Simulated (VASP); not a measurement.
# Si3Sn2 (Pmm2) in VASP: single point with PBE

Aim: the single point of Si3Sn2 with PBE.

All numbers are computed with VASP 6.6.1; they aren't measurements. Logs are shortened: lines on timing, memory, paths and dates and some standing lists are left out, and cuts for length are marked.

**1. The cell of the first run**

The structure is orthorhombic, space group Pmm2 (No. 25). The conventional cell has a = 3.914 Å, b = 4.115 Å, c = 6.732 Å, α = 90.00°, β = 90.00°, γ = 90.00°. Within 3.2 Å of Si (site symmetry mm2) lie 1 Si at 2.42 Å and 6 Sn at 2.85 to 3.07 Å. Within 3.2 Å of Si (site symmetry mm2) lie 3 Si at 2.42 to 2.43 Å and 6 Sn at 3.10 to 3.12 Å. Within 3.2 Å of Si (site symmetry mm2) lie 2 Si at 2.43 Å and 4 Sn at 2.98 Å. Sn (site symmetry mm2) has 10 Si at 3.07 to 3.39 Å and 8 Sn at 3.70 to 4.12 Å within 4.2 Å. Sn (site symmetry mm2) has 8 Si at 2.85 to 3.12 Å and 8 Sn at 3.70 to 4.12 Å within 4.2 Å.

The cell was generated, and may not be a known phase.

**2. Single point, PBE**

The input, INCAR:

```
ALGO     = Normal         # electronic algorithm
EDIFF    = 1E-6           # SCF threshold, eV
ENCUT    = 500            # plane-wave cutoff, eV
GGA      = PE             # functional
GGA_COMPAT= False        
ISIF     = 2              # what is computed and relaxed
ISMEAR   = 0              # smearing method
LASPH    = True           # aspherical terms in the spheres
LCHARG   = False          # write CHGCAR
LREAL    = False          # projectors in reciprocal space
LWAVE    = False          # write WAVECAR
NBANDS   = 28             # bands
NELM     = 120            # most SCF steps
PREC     = Accurate       # precision mode
SIGMA    = 0.2            # smearing width, eV
```

The input, KPOINTS:

```
k-points
0
Gamma
  4 4 3
```

The input, POSCAR:

```
Si3Sn2
1.0
    3.9138168103      0.0000000000      0.0000000000
    0.0000000000      4.1152876715      0.0000000000
    0.0000000000      0.0000000000      6.7315800745
Si Sn
3 2
Direct
    0.5000000000      0.0000000000      0.8030459648
    0.5000000000      0.0000000000      0.1620273418
    0.0000000000      0.0000000000      0.3765396889
    0.0000000000      0.5000000000     -0.0237008079
    0.5000000000      0.5000000000      0.5100878023
```

Potentials or basis: VASP PAW PBE potentials, release 64 (Si, Sn_d).

Launch:

```
> cat potpaw_PBE.64/Si/POTCAR potpaw_PBE.64/Sn_d/POTCAR > POTCAR
> mpirun -np 1 vasp_std > vasp.out
```

OUTCAR:

```text
EDIFF = 1E-6
   ENCUT = 500
   GGA = PE
   ISIF = 2
   ISMEAR = 0
   LASPH = True
   LREAL = False
   NELM = 120
   PREC = Accurate

 ion  position               nearest neighbor table
   1  0.500  0.000  0.803-   2 2.42   5 2.85   5 2.85   4 3.07   4 3.07   4 3.07   4 3.07
   2  0.500  0.000  0.162-   1 2.42   3 2.43   3 2.43   4 3.10   4 3.10   4 3.10   4 3.10   5 3.12
                             5 3.12
   3  0.000  0.000  0.377-   2 2.43   2 2.43   5 2.98   5 2.98   5 2.98   5 2.98   4 3.39   4 3.39

   4  0.000  0.500  0.976-   1 3.07   1 3.07   1 3.07   1 3.07   2 3.10   2 3.10   2 3.10   2 3.10
                             3 3.39   3 3.39   5 3.70   5 3.70
   5  0.500  0.500  0.510-   1 2.85   1 2.85   3 2.98   3 2.98   3 2.98   3 2.98   2 3.12   2 3.12
                             4 3.70   4 3.70

  LATTYP: Found a simple orthorhombic cell.
 ALAT       =     3.9138168103
 B/A-ratio  =     1.0514768245
 C/A-ratio  =     1.7199527726

  Lattice vectors:

 A1 = (   3.9138168103,   0.0000000000,   0.0000000000)
 A2 = (   0.0000000000,   4.1152876715,   0.0000000000)
 A3 = (   0.0000000000,   0.0000000000,   6.7315800745)

Analysis of symmetry for initial positions (statically):
=====================================================================
 Subroutine PRICEL returns:
 Original cell was already a primitive cell.

 Routine SETGRP: Setting up the symmetry group for a
 simple orthorhombic supercell.

 Subroutine GETGRP returns: Found  4 space group operations
 (whereof  4 operations were pure point group operations)
 out of a pool of  8 trial point group operations.

The static configuration has the point symmetry C_2v.

Analysis of symmetry for dynamics (positions and initial velocities):
=====================================================================
 Subroutine PRICEL returns:
 Original cell was already a primitive cell.

 Routine SETGRP: Setting up the symmetry group for a
 simple orthorhombic supercell.

 Subroutine GETGRP returns: Found  4 space group operations
 (whereof  4 operations were pure point group operations)
 out of a pool of  8 trial point group operations.

The dynamic configuration has the point symmetry C_2v.

 Subroutine INISYM returns: Found  4 space group operations
 (whereof  4 operations are pure point group operations),
 and found     1 'primitive' translations

[... 93 lines left out ...]
   EDIFF  = 0.1E-05   stopping-criterion for ELM
   LREAL  =      F    real-space projection
   EDIFFG = 0.1E-04   stopping-criterion for IOM
   NSW    =      0    number of steps for IOM
   IBRION =     -1    ionic relax: 0-MD 1-quasi-New 2-CG
   NFREE  =      0    steps in history (QN), initial steepest desc. (CG)
   ISIF   =      2    stress and relaxation
   ISYM   =      2    0-nonsym 1-usesym 2-fastsym
   POTIM  = 0.5000    time-step for ionic-motion
   TEBEG  =    0.0;   TEEND  =   0.0 temperature during run
   PSTRESS=    0.0 pullay stress
   NELECT =      40.0000    total number of electrons
   NUPDOWN=      -1.0000    fix difference up-down
   EMIN   =  10.00;   EMAX   =-10.00  energy-range for DOS
   EFERMI =   0.00;   METHOD = LEGACY
   ISMEAR =     0;   SIGMA  =   0.20  broadening in eV -4-tet -1-fermi 0-gaus
   EFERMI_NEDOS =   21; number of points for ismear=-14 and -15
   IALGO  =     38    algorithm
   IMIX   =      4    mixing-type and parameters
     AMIX     =   0.40;   BMIX     =  1.00
     AMIX_MAG =   1.60;   BMIX_MAG =  1.00
  volume/ion in A,a.u.               =      21.68       146.33
  Fermi-wavevector in a.u.,A,eV,Ry     =   1.174146  2.218815 18.757261  1.378620
  Thomas-Fermi vector in A             =   2.310548
   LORBIT       =      0    0 simple, 1 ext, 2 COOP (PROOUT), +10 PAW based schemes
   GGA     = PE    functional components
   LHFCALC =     F    Hartree Fock is set to
   AEXX    =    0.0000 exact exchange contribution
   IVDW    =     0    specifies the selected vdW correction
   LEPSILON=     F    determine dielectric tensor
   LRPA    =     F    only Hartree local field effects (RPA)
 non-spin polarized calculation
 Gauss-broadening in eV      SIGMA  =   0.20
  energy-cutoff  :      500.00
  volume of cell :      108.42
 maximum number of plane-waves:      2781
 NGX is ok and might be reduce to    30

 number of electron      39.9999986 magnetization

 Free energy of the ion-electron system (eV)
  ---------------------------------------------------
  ext. energy  EPLUGINS =         0.00000000
  ---------------------------------------------------
  free energy    TOTEN  =       -21.93968894 eV

  energy without entropy =      -21.91109673  energy(sigma->0) =      -21.92539284

 E-fermi :   7.5930     XC(G=0): -10.2513

 val. band max:        7.5908622977   @ k =   0.5000   0.0000   0.3333
 cond. band min:       7.6755669841   @ k =   0.5000   0.0000   0.3333
 fundamental gap:      0.0847046864
 Fermi energy:         7.5929691455

 k-point     1 :       0.0000    0.0000    0.0000
  band No.  band energies     occupation
      1     -13.8802      2.00000
      2     -13.8658      2.00000
      3     -13.8580      2.00000
      4     -13.8575      2.00000
      5     -13.8444      2.00000
      6     -13.7708      2.00000
[... 547 lines left out ...]
     27      14.8516      0.00000
     28      15.7268      0.00000

------------------------ aborting loop because EDIFF is reached ----------------------------------------

  FORCE on cell =-STRESS in cart. coord.  units (eV):
  Direction    XX          YY          ZZ          XY          YZ          ZX
  --------------------------------------------------------------------------------------
  -------------------------------------------------------------------------------------
  Total       -0.0410327     -0.0404239     -0.0704600      0.0000000      0.0000000      0.0000000
  in kB       -0.6063493     -0.5973533     -1.0412038      0.0000000      0.0000000      0.0000000
  external PRESSURE =      -0.7483021 kB  Pullay stress =       0.0000000 kB

 VOLUME and BASIS-vectors are now :
 -----------------------------------------------------------------------------
  energy-cutoff  :      500.00
  volume of cell :      108.42
      direct lattice vectors                 reciprocal lattice vectors
     3.913816810  0.000000000  0.000000000     0.255505060  0.000000000  0.000000000
     0.000000000  4.115287671  0.000000000     0.000000000  0.242996378  0.000000000
     0.000000000  0.000000000  6.731580075     0.000000000  0.000000000  0.148553533

 POSITION                                       TOTAL-FORCE (eV/Angst)
 -----------------------------------------------------------------------------------
      1.95691      0.00000      5.40577         0.000000      0.000000     -0.016454
      1.95691      0.00000      1.09070         0.000000      0.000000      0.007968
      0.00000      0.00000      2.53471         0.000000      0.000000      0.014966
      0.00000      2.05764      6.57204         0.000000      0.000000     -0.004153
      1.95691      2.05764      3.43370         0.000000      0.000000     -0.002327
 -----------------------------------------------------------------------------------
    total drift:                                0.000000      0.000000      0.000501

  FREE ENERGIE OF THE ION-ELECTRON SYSTEM (eV)
  ---------------------------------------------------
  free  energy   TOTEN  =       -21.9396889434 eV

  energy  without entropy=      -21.9110967309  energy(sigma->0) =      -21.92539284
```

stdout:

```text
POSCAR found type information on POSCAR SiSn
 POSCAR found :  2 types and       5 ions
 scaLAPACK will be used
 LDA part: xc-table for (Slater+PW92), standard interpolation
 POSCAR, INCAR and KPOINTS ok, starting setup
 FFT: planning ... GRIDC
 FFT: planning ... GRID_SOFT
 FFT: planning ... GRID
 WAVECAR not read
 entering main loop
```

Run time: 94 s. Hardware: 1 thread of Intel Xeon 8481C, shared host; peak memory 0.21 GiB.

Results:

```
Free energy            : -21.9397 eV
Pressure               : -0.1 GPa
Largest force          : 0.016 eV/Å
Band gap on the k mesh : zero (bands 20 and 21 overlap by 3.23 eV)
```

Forces in eV/Å, atoms in the order of the input:
```
Si   0.000  0.000 -0.016
Si   0.000  0.000  0.008
Si   0.000  0.000  0.015
Sn   0.000  0.000 -0.004
Sn   0.000  0.000 -0.002
```

Caveat: the k points lie up to 0.40 Å⁻¹ apart, too coarse for converged energies and pressures of a metal; spin-orbit coupling is left out, which moves the levels of the heavy elements.

The gap in the log of VASP goes by the Fermi energy; the results here count the filled bands.